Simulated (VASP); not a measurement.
# Sb2Se5 (P6/mmm) in VASP: notebook

Runs on Sb2Se5. Level: PBE. Tasks: relaxation of cell and atoms, single point.

Everything below comes from runs of VASP 6.6.1. Logs are shortened: lines on timing, memory, paths and dates and some standing lists are left out, and cuts for length are marked.

## Step 1: The cell of the first run

It takes space group P6/mmm (No. 191, hexagonal). Conventional cell: a = 6.859 Å, b = 6.859 Å, c = 5.125 Å, α = 90.00°, β = 90.00°, γ = 120.00°. Within 2.6 Å of Sb (site symmetry -6m2) lie 3 Se at 1.98 Å. Within 2.6 Å of Se (site symmetry mmm) lie 2 Sb at 1.98 Å. Within 2.7 Å of Se (site symmetry 6mm) lie 1 Se at 2.02 Å.

The cell was generated, and may not be a known phase.

## Step 2: Relaxation of cell and atoms, PBE

Input file INCAR:

```
PREC = Accurate ; ENCUT = 500
EDIFF = 1E-7 ; ISMEAR = 0
SIGMA = 0.15 ; LREAL = False
LASPH = True ; NELM = 120
ALGO = Normal ; ISIF = 3
LWAVE = False ; LCHARG = False
GGA = PE ; IBRION = 2
NSW = 36 ; EDIFFG = -0.08
GGA_COMPAT = False ; NELMIN = 4
```

Input file KPOINTS:

```
Automatic mesh
0
Gamma
  2 2 3
```

Input file POSCAR:

```
Sb2Se5
1.0
    6.8591576500      0.0000000000      0.0000000000
   -3.4295788300      5.9402047700      0.0000000000
    0.0000000000      0.0000000000      5.1247124500
Sb Se
2 5
Direct
    0.3333333300      0.6666666700      0.5000000000
    0.6666666700      0.3333333300      0.5000000000
    0.5000000000      0.0000000000      0.5000000000
    0.0000000000      0.5000000000      0.5000000000
    0.5000000000      0.5000000000      0.5000000000
    0.0000000000      0.0000000000      0.8031188800
    0.0000000000      0.0000000000      0.1968811200
```

Potentials or basis: VASP PAW PBE potentials, release 64 (Sb, Se).

Started as:

```sh
> cat potpaw_PBE.64/Sb/POTCAR potpaw_PBE.64/Se/POTCAR > POTCAR
> mpirun -np 1 vasp_std > vasp.out
```

OUTCAR:

```text
PREC = Accurate
   ENCUT = 500
   EDIFF = 1E-7
   ISMEAR = 0
   LREAL = False
   LASPH = True
   NELM = 120
   ISIF = 3
   GGA = PE
   IBRION = 2
   NSW = 36
   EDIFFG = -0.08
   NELMIN = 4

 ion  position               nearest neighbor table
   1  0.333  0.667  0.500-   3 1.98   4 1.98   5 1.98
   2  0.667  0.333  0.500-   3 1.98   4 1.98   5 1.98
   3  0.500  0.000  0.500-   1 1.98   2 1.98
   4  0.000  0.500  0.500-   1 1.98   2 1.98
   5  0.500  0.500  0.500-   1 1.98   2 1.98
   6  0.000  0.000  0.803-   7 2.02
   7  0.000  0.000  0.197-   6 2.02

  LATTYP: Found a hexagonal cell.
 ALAT       =     6.8591576500
 C/A-ratio  =     0.7471343730

  Lattice vectors:

 A1 = (   6.8591576500,   0.0000000000,   0.0000000000)
 A2 = (  -3.4295788300,   5.9402047700,   0.0000000000)
 A3 = (   0.0000000000,   0.0000000000,   5.1247124500)

Analysis of symmetry for initial positions (statically):
=====================================================================
 Subroutine PRICEL returns:
 Original cell was already a primitive cell.

 Routine SETGRP: Setting up the symmetry group for a
 hexagonal supercell.

 Subroutine GETGRP returns: Found 24 space group operations
 (whereof 24 operations were pure point group operations)
 out of a pool of 24 trial point group operations.

The static configuration has the point symmetry D_6h.

Analysis of symmetry for dynamics (positions and initial velocities):
=====================================================================
 Subroutine PRICEL returns:
 Original cell was already a primitive cell.

 Routine SETGRP: Setting up the symmetry group for a
 hexagonal supercell.

 Subroutine GETGRP returns: Found 24 space group operations
 (whereof 24 operations were pure point group operations)
 out of a pool of 24 trial point group operations.

The dynamic configuration has the point symmetry D_6h.

 Subroutine INISYM returns: Found 24 space group operations
 (whereof 24 operations are pure point group operations),
 and found     1 'primitive' translations

----------------------------------------------------------------------------------------

                                     Primitive cell

  volume of cell :     208.8054

  direct lattice vectors                    reciprocal lattice vectors
     6.859157650  0.000000000  0.000000000     0.145790497  0.084172183  0.000000000
    -3.429578830  5.940204770  0.000000000     0.000000000  0.168344365  0.000000000
     0.000000000  0.000000000  5.124712450     0.000000000  0.000000000  0.195132900

  length of vectors
     6.859157650  6.859157650  5.124712450     0.168344365  0.168344365  0.195132900

  position of ions in fractional coordinates (direct lattice)
     0.333333330  0.666666670  0.500000000
     0.666666670  0.333333330  0.500000000
     0.500000000  0.000000000  0.500000000
     0.000000000  0.500000000  0.500000000
     0.500000000  0.500000000  0.500000000
     0.000000000  0.000000000  0.803118880
     0.000000000  0.000000000  0.196881120

  ion indices of the primitive-cell ions
   primitive index   ion index
                 1           1
                 2           2
                 3           3
                 4           4
                 5           5
                 6           6
                 7           7

----------------------------------------------------------------------------------------

 KPOINTS: Automatic mesh

Automatic generation of k-mesh.
 Grid dimensions read from file:
 generate k-points for:    2    2    3

 Generating k-lattice:

  Cartesian coordinates                     Fractional coordinates (reciprocal lattice)
     0.072895248  0.042086091  0.000000000     0.500000000  0.000000000  0.000000000
     0.000000000  0.084172183  0.000000000     0.000000000  0.500000000  0.000000000
     0.000000000  0.000000000  0.065044300     0.000000000  0.000000000  0.333333333

  Length of vectors
     0.084172182  0.084172183  0.065044300

  Shift w.r.t. Gamma in fractional coordinates (k-lattice)
     0.000000000  0.000000000  0.000000000

 Subroutine IBZKPT returns following result:
 ===========================================

 Found      4 irreducible k-points:

 Following reciprocal coordinates:
            Coordinates               Weight
  0.000000  0.000000  0.000000      1.000000
  0.500000  0.000000  0.000000      3.000000
  0.000000  0.000000  0.333333      2.000000
  0.500000  0.000000  0.333333      6.000000
   k-points           NKPTS =      4   k-points in BZ     NKDIM =      4   number of bands    NBANDS=     24
   number of dos      NEDOS =    301   number of ions     NIONS =      7
   total plane-waves  NPLWV = 100000
   dimension x,y,z NGX =    50 NGY =   50 NGZ =   40
   dimension x,y,z NGXF=   100 NGYF=  100 NGZF=   80
   ions per type =               2   5
   NGX,Y,Z   is equivalent  to a cutoff of  12.12, 12.12, 12.98 a.u.
   NGXF,Y,Z  is equivalent  to a cutoff of  24.24, 24.24, 25.95 a.u.
 SYSTEM =  unknown system
   PREC   = accura    normal or accurate (medium, high low for compatibility)
   ISTART =      0    job   : 0-new  1-cont  2-samecut
   ICHARG =      2    charge: 1-file 2-atom 10-const
   ISPIN  =      1    spin polarized calculation?
   LNONCOLLINEAR =      F non collinear calculations
   LSORBIT =      F    spin-orbit coupling
   LASPH  =      T    aspherical Exc in radial PAW
   ENCUT  =  500.0 eV  36.75 Ry    6.06 a.u.  12.51 12.51  9.34*2*pi/ulx,y,z
   NELM   =    120;   NELMIN=  4; NELMDL= -5     # of ELM steps
   EDIFF  = 0.1E-06   stopping-criterion for ELM
   LREAL  =      F    real-space projection
   EDIFFG = -.8E-01   stopping-criterion for IOM
   NSW    =     36    number of steps for IOM
   IBRION =      2    ionic relax: 0-MD 1-quasi-New 2-CG
   NFREE  =      1    steps in history (QN), initial steepest desc. (CG)
   ISIF   =      3    stress and relaxation
   ISYM   =      2    0-nonsym 1-usesym 2-fastsym
   POTIM  = 0.5000    time-step for ionic-motion
   TEBEG  =    0.0;   TEEND  =   0.0 temperature during run
   PSTRESS=    0.0 pullay stress
   NELECT =      40.0000    total number of electrons
   NUPDOWN=      -1.0000    fix difference up-down
   EMIN   =  10.00;   EMAX   =-10.00  energy-range for DOS
   EFERMI =   0.00;   METHOD = LEGACY
   ISMEAR =     0;   SIGMA  =   0.15  broadening in eV -4-tet -1-fermi 0-gaus
   EFERMI_NEDOS =   21; number of points for ismear=-14 and -15
   IALGO  =     38    algorithm
   IMIX   =      4    mixing-type and parameters
     AMIX     =   0.40;   BMIX     =  1.00
     AMIX_MAG =   1.60;   BMIX_MAG =  1.00
  volume/ion in A,a.u.               =      29.83       201.30
  Fermi-wavevector in a.u.,A,eV,Ry     =   0.943730  1.783390 12.117697  0.890626
  Thomas-Fermi vector in A             =   2.071465
   LORBIT       =      0    0 simple, 1 ext, 2 COOP (PROOUT), +10 PAW based schemes
   GGA     = PE    functional components
   LHFCALC =     F    Hartree Fock is set to
   AEXX    =    0.0000 exact exchange contribution
   IVDW    =     0    specifies the selected vdW correction
   LEPSILON=     F    determine dielectric tensor
   LRPA    =     F    only Hartree local field effects (RPA)
 conjugate gradient relaxation of ions
 non-spin polarized calculation
 Gauss-broadening in eV      SIGMA  =   0.15
  energy-cutoff  :      500.00
  volume of cell :      208.81
 maximum number of plane-waves:      5335
   NGX = 25   NGY = 25   NGZ = 19

--------------------------------------- Ionic step        1  -------------------------------------------

 number of electron      39.9999995 magnetization

 Free energy of the ion-electron system (eV)
  ---------------------------------------------------
  ext. energy  EPLUGINS =         0.00000000
  ---------------------------------------------------
  free energy    TOTEN  =         1.80826621 eV

  energy without entropy =        1.88257776  energy(sigma->0) =        1.84542198

 E-fermi :   4.0381     XC(G=0):  -8.1636

 val. band max:        4.0169286833   @ k =   0.0000   0.0000   0.0000
 cond. band min:       4.0858859961   @ k =   0.0000   0.0000   0.3333
 fundamental gap:      0.0689573128
 Fermi energy:         4.0381255390

 k-point     1 :       0.0000    0.0000    0.0000
  band No.  band energies     occupation
      1     -14.5744      2.00000
      2     -11.9545      2.00000
      3     -11.7500      2.00000
      4     -11.7500      2.00000
      5     -10.5628      2.00000
      6      -6.1424      2.00000
[... 213 lines left out ...]
  FREE ENERGIE OF THE ION-ELECTRON SYSTEM (eV)
  ---------------------------------------------------
  free  energy   TOTEN  =       -15.0292477023 eV

  energy  without entropy=      -14.7748245499  energy(sigma->0) =      -14.90203613

[... ionic steps 4 to 16 ...]

--------------------------------------- Ionic step       17  -------------------------------------------

 number of electron      40.0000034 magnetization

------------------------ aborting loop because EDIFF is reached ----------------------------------------

  FORCE on cell =-STRESS in cart. coord.  units (eV):
  Direction    XX          YY          ZZ          XY          YZ          ZX
  --------------------------------------------------------------------------------------
  -------------------------------------------------------------------------------------
  Total       -1.4191421     -1.4191421      0.9182905      0.0000000     -0.0000000      0.0000000
  in kB       -6.6123819     -6.6123818      4.2787030      0.0000000     -0.0000000      0.0000000
  external PRESSURE =      -2.9820202 kB  Pullay stress =       0.0000000 kB
[... 67 lines left out ...]
  energy  without entropy=      -23.1728789788  energy(sigma->0) =      -23.21948200

--------------------------------------- Ionic step       19  -------------------------------------------

 number of electron      40.0000027 magnetization

 Free energy of the ion-electron system (eV)
  ---------------------------------------------------
  ext. energy  EPLUGINS =         0.00000000
  ---------------------------------------------------
  free energy    TOTEN  =       -23.26922361 eV

  energy without entropy =      -23.17753777  energy(sigma->0) =      -23.22338069

 E-fermi :  -0.3492     XC(G=0):  -6.5169

 val. band max:       -0.3798053958   @ k =   0.0000   0.0000   0.3333
 cond. band min:      -0.1101934864   @ k =   0.5000   0.0000   0.3333
 fundamental gap:      0.2696119094
 Fermi energy:        -0.3491769097

 k-point     1 :       0.0000    0.0000    0.0000
  band No.  band energies     occupation
      1     -14.4742      2.00000
      2     -13.3930      2.00000
      3     -12.4746      2.00000
      4     -12.4746      2.00000
      5     -10.2882      2.00000
      6      -9.6098      2.00000
[... 131 lines left out ...]
  FREE ENERGIE OF THE ION-ELECTRON SYSTEM (eV)
  ---------------------------------------------------
  free  energy   TOTEN  =       -23.2692236145 eV

  energy  without entropy=      -23.1775377710  energy(sigma->0) =      -23.22338069

 reached required accuracy - stopping structural energy minimisation
```

It took 8.6 min on 1 thread of Intel Xeon (Emerald Rapids), shared host; peak memory 0.32 GiB.

What came out:

```
Free energy                           : -23.2692 eV
Relaxed volume                        : 48.48 Å³/atom
Relaxed cell                          : a = 9.006 Å, b = 9.006 Å, c = 4.831 Å, α = 90.00°, β = 90.00°, γ = 120.00°
Space group after relaxing (to 0.1 Å) : P6/mmm (No. 191)
Energy gained by relaxing             : 3582.5 meV/atom
Ionic steps                           : 19
Pressure after relaxing               : 0.1 GPa
Largest force after relaxing          : 0.072 eV/Å
Band gap on the k mesh                : zero (bands 20 and 21 overlap by 0.93 eV)
```

Forces in eV/Å, atoms in the order of the input:
```
Sb   0.000  0.000  0.000
Sb   0.000  0.000  0.000
Se   0.000  0.000  0.000
Se   0.000  0.000  0.000
Se   0.000  0.000  0.000
Se   0.000  0.000 -0.072
Se   0.000  0.000  0.072
```

Step by step:
```
step  energy change (eV)  largest force (eV/Å)  pressure (GPa)  volume (Å³)
   1              0.0000                6.5316           65.20       208.81
   2            -14.7904                0.9001           -3.23       764.12
   3            -16.8375                0.1443           -3.62       674.33
   4            -18.7854                0.5206           -3.98       600.01
   5            -24.8295                1.1364           -1.17       376.33
   6            -24.7948                0.9197            0.54       356.40
   7            -24.8495                1.0762           -0.67       369.72
   8            -24.8479                1.0378           -0.36       366.01
   9            -24.9669                1.0604            0.25       357.34
  10            -24.9790                0.4339            0.07       359.23
  11            -25.0001                0.3050           -0.24       359.66
  12            -25.0137                0.1338           -0.76       360.42
  13            -25.0240                0.1352           -0.73       358.26
  14            -25.0494                0.1670           -0.58       351.77
  15            -25.0535                0.2394           -0.05       338.87
  16            -25.0616                0.2265           -0.37       345.45
  17            -25.0621                0.2353           -0.30       343.86
  18            -25.0744                0.1367           -0.10       341.33
  19            -25.0775                0.0722            0.06       339.36
```

Final structure:
```
Sb Se
1.0
     9.00604    0.00000    0.00000
    -4.50302    7.79946    0.00000
     0.00000    0.00000    4.83122
Sb Se
2 5
Direct
  0.33333 0.66667 0.50000
  0.66667 0.33333 0.50000
  0.50000 0.00000 0.50000
  0.00000 0.50000 0.50000
  0.50000 0.50000 0.50000
  0.00000 0.00000 0.76072
  0.00000 0.00000 0.23928
```

Caveat: the k points lie up to 0.43 Å⁻¹ apart in the final cell, too coarse for converged energies and pressures of a metal; the volume moved by over 15 % at a fixed basis, so the end points are rough; spin-orbit coupling is left out, which moves the levels of the heavy elements; the relaxation stopped at a loose force limit of 0.08 eV/Å, so its end isn't a converged minimum.

## Step 3: Single point, PBE

This run uses another cell than the first one, of 26.46 Å³/atom.

Input file INCAR:

```
  ALGO = Normal
  EDIFF = 1E-6
  ENCUT = 500
  GGA = PE
  GGA_COMPAT = False
  ISIF = 2
  ISMEAR = 0
  LASPH = True
  LCHARG = False
  LREAL = False
  LWAVE = False
  NBANDS = 29
  NELM = 120
  PREC = Accurate
  SIGMA = 0.15
```

Input file KPOINTS:

```
k-points
0
Gamma
  3 3 2
```

Input file POSCAR:

```
Sb2Se5
1.0
    4.9666469599      0.0000000000      0.0000000000
   -2.4833234799      4.3012424389      0.0000000000
    0.0000000000      0.0000000000      8.6689783727
Sb Se
2 5
Direct
    0.0000000000      0.0000000000      0.6787860837
    0.0000000000      0.0000000000      0.3212139163
    0.0000000000      0.0000000000      0.0000000000
    0.3333333333      0.6666666667      0.7615310666
    0.6666666667      0.3333333333      0.7615310666
    0.6666666667      0.3333333333      0.2384689334
    0.3333333333      0.6666666667      0.2384689334
```

Potentials or basis: VASP PAW PBE potentials, release 64 (Sb, Se).

Started as:

```sh
> cat potpaw_PBE.64/Sb/POTCAR potpaw_PBE.64/Se/POTCAR > POTCAR
> mpirun -np 1 vasp_std > vasp.out
```

OUTCAR:

```text
EDIFF = 1E-6
   ENCUT = 500
   GGA = PE
   ISIF = 2
   ISMEAR = 0
   LASPH = True
   LREAL = False
   NELM = 120
   PREC = Accurate

 ion  position               nearest neighbor table
   1  0.000  0.000  0.679-   3 2.78   4 2.96   5 2.96   4 2.96   5 2.96   5 2.96   4 2.96   2 3.10

   2  0.000  0.000  0.321-   3 2.78   6 2.96   7 2.96   7 2.96   6 2.96   6 2.96   7 2.96   1 3.10

[... 385 lines left out ...]
  -------------------------------------------------------------------------------------
  Total       -0.1896939     -0.1896939     -0.0657442     -0.0000000     -0.0000000      0.0000000
  in kB       -1.6411146     -1.6411146     -0.5687779     -0.0000000     -0.0000000      0.0000000
  external PRESSURE =      -1.2836690 kB  Pullay stress =       0.0000000 kB

 VOLUME and BASIS-vectors are now :
 -----------------------------------------------------------------------------
  energy-cutoff  :      500.00
  volume of cell :      185.19
      direct lattice vectors                 reciprocal lattice vectors
     4.966646960  0.000000000  0.000000000     0.201343081  0.116245482  0.000000000
    -2.483323480  4.301242439  0.000000000     0.000000000  0.232490964  0.000000000
     0.000000000  0.000000000  8.668978373     0.000000000  0.000000000  0.115353846

 POSITION                                       TOTAL-FORCE (eV/Angst)
 -----------------------------------------------------------------------------------
      0.00000      0.00000      5.88438        -0.000000     -0.000000      0.020808
      0.00000      0.00000      2.78460        -0.000000      0.000000     -0.020808
      0.00000      0.00000      0.00000        -0.000000      0.000000      0.000000
     -0.00000      2.86749      6.60170         0.000000     -0.000000     -0.006910
      2.48332      1.43375      6.60170        -0.000000      0.000000     -0.006910
      2.48332      1.43375      2.06728        -0.000000      0.000000      0.006910
     -0.00000      2.86749      2.06728         0.000000      0.000000      0.006910
 -----------------------------------------------------------------------------------
    total drift:                                0.000000     -0.000000      0.000000

  FREE ENERGIE OF THE ION-ELECTRON SYSTEM (eV)
  ---------------------------------------------------
  free  energy   TOTEN  =       -23.4569184241 eV

  energy  without entropy=      -23.3987105895  energy(sigma->0) =      -23.42781451
```

OSZICAR:

```text
N       E                     dE             d eps       ncg     rms          rms(c)
DAV:   1     0.221032719899E+03    0.22103E+03   -0.15319E+04   348   0.112E+03
DAV:   2    -0.393906146282E+01   -0.22497E+03   -0.21973E+03   418   0.188E+02
DAV:   3    -0.235664893347E+02   -0.19627E+02   -0.19123E+02   435   0.610E+01
DAV:   4    -0.239327212669E+02   -0.36623E+00   -0.36391E+00   401   0.906E+00
DAV:   5    -0.239373027916E+02   -0.45815E-02   -0.45796E-02   459   0.110E+00    0.711E+00
DAV:   6    -0.234831459865E+02    0.45416E+00   -0.15971E+00   401   0.452E+00    0.443E+00
DAV:   7    -0.234607858930E+02    0.22360E-01   -0.30769E-01   409   0.233E+00    0.210E+00
DAV:   8    -0.234561650857E+02    0.46208E-02   -0.57556E-02   396   0.102E+00    0.456E-01
DAV:   9    -0.234567209677E+02   -0.55588E-03   -0.51093E-03   409   0.308E-01    0.154E-01
DAV:  10    -0.234568390257E+02   -0.11806E-03   -0.89336E-04   391   0.130E-01    0.548E-02
DAV:  11    -0.234568972863E+02   -0.58261E-04   -0.17910E-04   373   0.637E-02    0.146E-02
DAV:  12    -0.234569146150E+02   -0.17329E-04   -0.27872E-05   412   0.246E-02    0.724E-03
DAV:  13    -0.234569181530E+02   -0.35381E-05   -0.53646E-06   402   0.103E-02    0.204E-03
DAV:  14    -0.234569184241E+02   -0.27107E-06   -0.10529E-06   270   0.444E-03
   1 F= -.23456918E+02 E0= -.23427815E+02  d E =-.582078E-01
```

stdout:

```text
POSCAR found type information on POSCAR SbSe
 POSCAR found :  2 types and       7 ions
 scaLAPACK will be used
 LDA part: xc-table for (Slater+PW92), standard interpolation
 POSCAR, INCAR and KPOINTS ok, starting setup
 FFT: planning ... GRIDC
 FFT: planning ... GRID_SOFT
 FFT: planning ... GRID
 WAVECAR not read
 entering main loop
```

Wall time 35 s (1 thread of Intel Xeon 8481C, shared host); peak memory 0.27 GiB.

Results:

| Quantity | Value |
| --- | --- |
| Free energy | -23.4569 eV |
| Pressure | -0.1 GPa |
| Largest force | 0.021 eV/Å |
| Band gap on the k mesh | zero (bands 20 and 21 overlap by 0.80 eV) |

Forces on the atoms (eV/Å):
```
Sb   0.000  0.000  0.021
Sb   0.000  0.000 -0.021
Se   0.000  0.000  0.000
Se   0.000  0.000 -0.007
Se   0.000  0.000 -0.007
Se   0.000  0.000  0.007
Se   0.000  0.000  0.007
```

Stress tensor (GPa, compression positive):
```
-0.16  0.00  0.00
 0.00 -0.16  0.00
 0.00  0.00 -0.06
```

Caveat: the k points lie up to 0.49 Å⁻¹ apart, too coarse for converged energies and pressures of a metal; spin-orbit coupling is left out, which moves the levels of the heavy elements.

The gap in the log of VASP goes by the Fermi energy; the results here count the filled bands.